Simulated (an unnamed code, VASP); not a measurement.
**LuMo3 in VASP and in the unnamed code**

File POSCAR:

```
LuMo3
1.0
    5.1098955500      0.0000000000      0.0000000000
    0.0000000000      5.1098955500      0.0000000000
    0.0000000000      0.0000000000      5.1098955500
Lu Mo
2 6
Direct
    0.0000000000      0.0000000000      0.0000000000
    0.5000000000      0.5000000000      0.5000000000
    0.2500000000      0.0000000000      0.5000000000
    0.5000000000      0.7500000000      0.0000000000
    0.7500000000      0.0000000000      0.5000000000
    0.5000000000      0.2500000000      0.0000000000
    0.0000000000      0.5000000000      0.7500000000
    0.0000000000      0.5000000000      0.2500000000
```

The input INCAR.step1:

```
ALGO = Normal
EDIFF = 1E-4
ENCUT = 520
GGA = PE
ISMEAR = -1
LASPH = True
LCHARG = False
LREAL = False
LWAVE = True
NBANDS = 77
NELM = 100
PREC = Accurate
SIGMA = 0.0222
```

INCAR.step2

```
ALGO = Normal
EDIFF = 1E-6
ENCUT = 520
ISIF = 2
ISMEAR = -1
ISTART = 1
LASPH = True
LCHARG = False
LMIXTAU = True
LREAL = False
LWAVE = False
METAGGA = R2SCAN
NBANDS = 77
NELM = 100
PREC = Accurate
SIGMA = 0.0222
```

The input KPOINTS:

```
k-points
0
Gamma
  7 7 7
```

Input for the unnamed code:

```yaml
crystal:
  lattice:
    - [5.10989555, 0.0, 0.0]
    - [0.0, 5.10989555, 0.0]
    - [0.0, 0.0, 5.10989555]
  atoms:
    - { symbol: Lu, position: [0.0, 0.0, 0.0] }
    - { symbol: Lu, position: [0.5, 0.5, 0.5] }
    - { symbol: Mo, position: [0.25, 0.0, 0.5] }
    - { symbol: Mo, position: [0.5, 0.75, 0.0] }
    - { symbol: Mo, position: [0.75, 0.0, 0.5] }
    - { symbol: Mo, position: [0.5, 0.25, 0.0] }
    - { symbol: Mo, position: [0.0, 0.5, 0.75] }
    - { symbol: Mo, position: [0.0, 0.5, 0.25] }
  symmetry: { tolerance: 0.0003 }
kpoints:
  mp_grid: { grid: [7, 7, 7], shift: [0, 0, 0] }
  band_path:
    path:
      - [0.0, 0.0, 0.0]
      - [0.0, 0.5, 0.0]
      - [0.5, 0.5, 0.0]
      - [0.0, 0.0, 0.0]
      - [0.5, 0.5, 0.5]
      - [0.0, 0.5, 0.0]
      - [0.5, 0.5, 0.5]
      - [0.5, 0.5, 0.0]
    npoints: 8
magnetization:
  spin_polarized: false
scf:
  occupations: { method: fermi_dirac, width: 0.0222 }
  lower_state_search: "off"
  max_iter: 200
hamiltonian:
  pseudopotentials: { kind: paw }
  xc: r2scan
basis:
  ecutwfc: 500
  fft_grid_basis: typed
output:
  forces: true
  stress: true
  eigenvalues: true
  bader: true
  populations: true
  elf: true
  write_potential: true
  volumetric_format: npy
  dos:
    e_range: [-12, 8]
    de: 0.05
    projected: { site_lists: { Lu: [Lu], Mo: [Mo] } }
checkpoint:
  read: saved_state
```

Alike in both runs: task single point; functional r2SCAN; k mesh 7 × 7 × 7; occupations fermi-dirac, width 0.0222 eV; no spin polarisation.

|  | VASP | unnamed code |
| --- | --- | --- |
| version | VASP 6.6.1 | unnamed code |
| potentials or method | VASP PAW PBE potentials, release 64 (Lu, Mo_sv), cutoff 520 eV | PAW plane waves |
| valence electrons in the cell | 134 | 134 |

|  | VASP | unnamed code | unnamed code less VASP |
| --- | --- | --- | --- |
| pressure (GPa) | 11.9 | 10.6 | -1.28 |

VASP's potentials were made for PBE, not for r2SCAN.

Spin-orbit coupling is off throughout.
